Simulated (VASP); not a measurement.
**SiC: elastic constants with PBEsol**

SiC:

```
Si C
1.0
     0.00000    2.13970    2.13970
     2.13970    0.00000    2.13970
     2.13970    2.13970    0.00000
Si C
1 1
Direct
  0.00000 0.00000 0.00000
  0.25000 0.25000 0.25000
```

```yaml
Program: VASP 6.6.1
Task: elastic constants
Functional: PBEsol
Potentials_or_basis: VASP PAW PBE potentials, release 64 (Si, C)
Cutoff: 600 eV
k_mesh: 12 × 12 × 12
Occupations: gaussian, width 0.01 eV
Spin: no spin polarisation
Dipole_correction: no
Ions_in_elastic_constants: relaxed
Further_INCAR_settings: ALGO = Normal; EDIFF = 1e-08; IBRION = 6; POTIM = 0.015; NSW = 1; ISIF = 3
```

```yaml
Elastic_constants_C11_C12_C44: 439, 187, 265 GPa
Voigt_bulk_modulus: 271 GPa
Highest_phonon_frequency_at_Γ_LO-TO_splitting_left_out: 837 cm⁻¹
```

Phonon frequencies in cm⁻¹ (negative: imaginary):
```
              q point        frequencies
(0.000, 0.000, 0.000)  0 0 0 837 837 837
```

Elastic tensor in Voigt notation (GPa, in the Cartesian axes of the cell as first typed):
```
439 187 187   0   0   0
187 439 187   0   0   0
187 187 439   0   0   0
  0   0   0 265   0   0
  0   0   0   0 265   0
  0   0   0   0   0 265
```

Clamped-ion elastic tensor (GPa):
```
439 187 187   0   0   0
187 439 187   0   0   0
187 187 439   0   0   0
  0   0   0 316   0   0
  0   0   0   0 316   0
  0   0   0   0   0 316
```

Run time: 9.4 min on 1 thread of Intel Xeon 8259CL (shared host), peak memory 0.31 GiB.

Pressure term: the cell is under a pressure of 13.5 GPa, the mean of the first three numbers on OUTCAR's first "in kB" line. With IBRION = 6, VASP's tables follow a convention in which the nine constants of the upper-left block (C11, C12, …, C33) lack the cell's pressure, while stability, moduli and sound speeds follow from the slopes of stress against strain, which include it. So 13.5 GPa was added to those nine, and the others, such as C44, are unchanged. That makes C11 439 GPa in place of 426, and the Voigt bulk modulus 271 GPa in place of 258.

Caveat: the cell is under stress, which shifts elastic constants; the PAW data sets were made with another functional, which shifts forces and pressure a little.
